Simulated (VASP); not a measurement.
**SmF: relaxation of cell and atoms with PBE**

SmF:

```
Sm F
1.0
     3.10717    0.00000    0.00000
    -1.55359    2.69089    0.00000
     0.00000    0.00000    4.70784
Sm F
1 1
Direct
  0.00000 0.00000 0.86583
  0.00000 0.00000 0.35687
```

The cell was generated, and may not be a known phase.

```
Program                : VASP 6.6.1
Task                   : relaxation of cell and atoms
Functional             : PBE
Potentials or basis    : VASP PAW PBE potentials, release 64 (Sm_3, F), 4f in core
Cutoff                 : 600 eV
k mesh                 : 6 × 6 × 4
Occupations            : gaussian, width 0.1 eV
Spin                   : no spin polarisation
Dipole correction      : no
Further INCAR settings : ALGO = Normal; EDIFF = 1e-07; IBRION = 2; EDIFFG = -0.04; NSW = 90; ISIF = 3
```

* Relaxed volume: 26.42 Å³/atom
* Relaxed cell: a = 3.686 Å, b = 3.686 Å, c = 4.490 Å, α = 90.00°, β = 90.00°, γ = 120.00°
* Space group after relaxing (to 0.1 Å): P6/mmm (No. 191)
* Energy gained by relaxing: 550.6 meV/atom
* Ionic steps: 9
* Pressure after relaxing: 0.0 GPa
* Largest force after relaxing: 0.008 eV/Å
* Band gap on the k mesh: zero (bands 9 and 10 overlap by 0.51 eV)

Forces in eV/Å, atoms in the order of the input:
```
Sm   0.000  0.000  0.008
F    0.000  0.000 -0.008
```

Stress tensor (GPa, compression positive):
```
 0.00  0.00  0.00
 0.00  0.00  0.00
 0.00  0.00 -0.08
```

Step by step:
```tsv
step	energy change (eV)	largest force (eV/Å)	pressure (GPa)	volume (Å³)
1	0.0000	0.1497	8.34	39.36
2	-0.8022	0.5139	13.46	44.80
3	-0.8307	0.4779	12.42	44.25
4	-0.9972	0.1331	-5.03	59.43
5	-1.1004	0.0420	0.15	52.99
6	-1.1003	0.0369	0.33	52.81
7	-1.1007	0.0094	0.08	52.49
8	-1.1012	0.0100	0.19	52.63
9	-1.1013	0.0082	-0.03	52.84
```

Final structure:
```
Sm F
1.0
     3.68613    0.00000    0.00000
    -1.84306    3.19228    0.00000
     0.00000    0.00000    4.49036
Sm F
1 1
Direct
  0.00000 0.00000 0.86125
  0.00000 0.00000 0.36145
```

Levels at points of the mesh, in eV from the Fermi level:
| k point | band 6 | band 7 | band 8 | band 9 | band 10 | band 11 | band 12 | band 13 |
| --- | --- | --- | --- | --- | --- | --- | --- | --- |
| (0.00, 0.00, 0.00) | -6.30 | -6.30 | -6.27 | -3.41 | 1.19 | 1.19 | 2.90 | 3.42 |
| (0.50, 0.00, 0.00) | -6.82 | -6.40 | -6.24 | -1.66 | 0.37 | 2.10 | 2.77 | 4.75 |
| (0.00, 0.00, 0.50) | -8.30 | -6.52 | -6.52 | -2.93 | 1.28 | 1.28 | 1.37 | 4.24 |
| (0.50, 0.00, 0.50) | -8.22 | -7.20 | -6.65 | -1.43 | 1.04 | 2.57 | 3.58 | 4.85 |

It took 86 s on 1 thread of Intel(R) Xeon(R) Platinum 8259CL CPU @ 2.50GHz (Skylake/Cascade Lake), on a shared host, peak memory 0.19 GiB.

Caveat: the k points lie up to 0.35 Å⁻¹ apart in the final cell, too coarse for converged energies and pressures of a metal; the volume moved by over 15 % at a fixed basis, so the end points are rough; spin-orbit coupling is left out, which moves the levels of the heavy elements; the 4f electrons are frozen in the core, so they carry no moment and show no levels; the run has no spin polarisation. With open d or f shells a metallic result of PBE can be an artefact of self-interaction; +U or a hybrid may open a gap.
